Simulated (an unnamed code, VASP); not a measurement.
## Ag: VASP beside the unnamed code

```
CELL_PARAMETERS angstrom
-1.57287 1.57287 1.57287
1.57287 -1.57287 1.57287
1.57287 1.57287 -1.57287
ATOMIC_POSITIONS crystal
Ag 0.00000 0.00000 0.00000
```

Change from the starting cell: strain -0.050 along x and y, -0.050 along z, atoms carried along.

Alike in both runs: task single point; functional PBEsol; k mesh 20 × 20 × 20; occupations gaussian, width 0.15 eV; no spin polarisation.

|  | VASP | unnamed code |
| --- | --- | --- |
| version | VASP 6.6.1 | unnamed code |
| potentials or method | VASP PAW PBE potentials, release 64 (Ag) | scalar-relativistic, plane waves, PAW |
| plane-wave cutoff (eV) | 520 | 420 |
| valence electrons in the cell | 11 | 19 |

```tsv
	VASP	unnamed code	unnamed code less VASP
gap on the k mesh at the Fermi level (eV)	none	none	-
pressure (GPa)	10.3	10.6	+0.36
```

VASP's potentials were made for PBE, not for PBEsol. A gap of «none» marks a metal or a gap that the smearing closes. VASP's potentials hold 11 valence electrons a cell and the unnamed code's 19, so a difference there can come from the potentials and not from the codes.

Cost of the runs:

|  | VASP | unnamed code |
| --- | --- | --- |
| wall time | not given | 7.1 s |
| run on | 1 core | 1 thread |
| processor | Intel Xeon 6975P-C (Granite Rapids) | Intel Xeon at 2.5 GHz (Skylake/Cascade Lake) |
| launch command | `mpirun -np 1 vasp_std > vasp.out` | `dft run input.yaml --threads 1 --pin off --max-ram 2560MiB --backend cpu --events-out ev --progress --plain --runs-dir out` |

Each run was timed once on a host shared with other jobs, which can slow it. A run may also have computed things that aren't shown. The unnamed code was a development build.
